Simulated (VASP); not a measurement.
Here is a VASP 6.6.1 calculation.

Contents of POSCAR:

```
C
1.0
    1.2580141833     -2.1789598540      0.0000000000
    1.2580141833      2.1789598540      0.0000000000
    0.0000000000      0.0000000000      7.3482964054
C
4
Direct
    0.0833800000      0.9166200000      0.7531400000
    0.5833800000      0.4166200000      0.2468600000
    0.9166200000      0.0833800000      0.2468600000
    0.4166200000      0.5833800000      0.7531400000
```

INCAR.step1

```
SYSTEM = C
PREC = Accurate ; ENCUT = 520
ISMEAR = 1 ; SIGMA = 0.1
LREAL = .FALSE. ; LASPH = .TRUE.
NELM = 100 ; NBANDS = 16
GGA = PE ; ALGO = Normal
EDIFF = 1E-4 ; LWAVE = .TRUE.
LCHARG = .FALSE.
```

INCAR.step2

```
SYSTEM = C
PREC = Accurate ; ENCUT = 520
EDIFF = 1E-7 ; ISMEAR = 1
SIGMA = 0.1 ; LREAL = .FALSE.
LASPH = .TRUE. ; NELM = 100
ALGO = Normal ; ISIF = 2
LWAVE = .FALSE. ; LCHARG = .FALSE.
METAGGA = R2SCAN ; LMIXTAU = .TRUE.
NBANDS = 16 ; ISTART = 1
```

The input KPOINTS:

```
Automatic mesh
0
G
  11 11 4
  0 0 0
```

Potentials or basis: VASP PAW PBE potentials, release 64 (C).

Command:

```sh
$ cat potpaw_PBE.64/C/POTCAR > POTCAR
$ cp INCAR.step1 INCAR
$ mpirun -np 1 vasp_std > vasp.out
$ cp INCAR.step2 INCAR
$ mpirun -np 1 vasp_std > vasp.out
```

(1) Estimate the pressure.

(2) What does it give for the largest force?

## Answers

(1) -16.6 GPa.

(2) 0.036 eV/Å.

Caveat: the stress differs along the axes, from -25 to -0 GPa; the PAW data sets were made with another functional, which shifts forces and pressure a little.

Cost: the r2SCAN single point behind this (4 atoms in its input) took 1.9 min (wall time) on one MPI rank of Intel Xeon 6975P-C (Granite Rapids). The host was shared with other jobs.
